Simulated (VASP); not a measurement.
A run of VASP 6.6.1:

Contents of INCAR:

```
  PREC = Accurate
  ENCUT = 400
  EDIFF = 1E-6
  ISMEAR = -1
  SIGMA = 0.01
  LREAL = Auto
  LASPH = True
  NELM = 120
  ALGO = Normal
  ISIF = 2
  LWAVE = False
  LCHARG = False
  GGA = PE
  NELECT = 1550.0
  NBANDS = 871
  GGA_COMPAT = False
  LUSENCCL = False
```

KPOINTS

```
Automatic mesh
0
Gamma
  1 1 1
```

Contents of POSCAR:

```
TiMo59S119
1.0
   15.6116446600      0.0000001400      0.0000000000
   -0.0000001500     16.2240970400      0.0000000000
    0.0000000000      0.0000000000     12.0827026900
Mo S Ti
59 119 1
Direct
   -0.0000782728      0.2214305050      0.2505192818
    0.0997165925      0.0552950949      0.2505201922
   -0.0000878180      0.1112395960      0.7505149496
    0.0998700057      0.2778884381      0.7505161082
    0.0010055368      0.5558767294      0.2505135711
    0.0988501271      0.3882926717      0.2505191163
[... 171 lines left out ...]
    0.9004626641      0.9440479083      0.1200786808
    0.6294074900      0.5389395102      0.2505016533
```

Potentials or basis: VASP PAW PBE potentials, release 64 (Mo_sv, S, Ti_sv).

Launch:

```bash
$ cat potpaw_PBE.64/Mo_sv/POTCAR potpaw_PBE.64/S/POTCAR potpaw_PBE.64/Ti_sv/POTCAR > POTCAR
$ mpirun -np 1 vasp_gam > vasp.out
```

Hardware: 1 × NVIDIA H100 80GB with 1 thread of AMD EPYC 7R13 Processor (Zen 3) (shared host).

Problem. How long does it take, and how much memory?

Solution. Run time: 7 min on 1 × NVIDIA H100 80GB with 1 thread of AMD EPYC 7R13 Processor (Zen 3), on a shared host, peak memory 2.5 GiB. Counts: scf iterations 21, k points 1.
